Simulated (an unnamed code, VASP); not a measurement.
Two plane-wave programs on HfSnO4

```
CELL_PARAMETERS angstrom
4.86756 0.00000 -0.01860
0.00000 3.22738 0.00000
-0.01890 0.00000 4.86835
ATOMIC_POSITIONS crystal
Hf 0.50000 0.50000 0.50000
Sn 0.00000 0.00000 0.00000
O 0.30557 0.00000 0.30571
O 0.80562 0.50000 0.19429
O 0.19438 0.50000 0.80571
O 0.69443 0.00000 0.69429
```

Alike in both runs: functional PBE; k mesh 4 × 6 × 4; occupations gaussian, width 0.1 eV; no spin polarisation.

The unnamed code relaxed the structure, and its values are those at the end. VASP's run is a single point on that final structure, the one shown.

```csv
,VASP,unnamed code
version,VASP 6.6.1,unnamed code
potentials or method,"VASP PAW PBE potentials, release 64 (Hf_pv, Sn_d, O), cutoff 520 eV","scalar-relativistic, plane waves, PAW"
valence electrons in the cell,48,64
```

```csv
,VASP,unnamed code,unnamed code less VASP
gap on the k mesh at the Fermi level (eV),2.14,2.16,+0.028
least direct gap on the mesh (eV),2.14,2.16,+0.028
pressure (GPa),-1.1,0.0,+1.12
rms of the force components (eV/Å),0.098,0.002,-0.0960
```

VASP's potentials hold 48 valence electrons a cell and the unnamed code's 64, so a difference there can come from the potentials and not from the codes.

Neither program's run includes spin-orbit coupling.

Run times:

- unnamed code: 30 s of wall time on 1 thread of an Intel Xeon 6975P-C (Granite Rapids), started by `dft run input.yaml --threads 1 --pin off --max-ram 2560MiB --backend cpu --events-out ev --progress --plain --runs-dir out`.

Each time is that of a single run on a shared host, so it is rough. The unnamed code's time covers its whole relaxation, of 8 steps. The unnamed code was a development build.
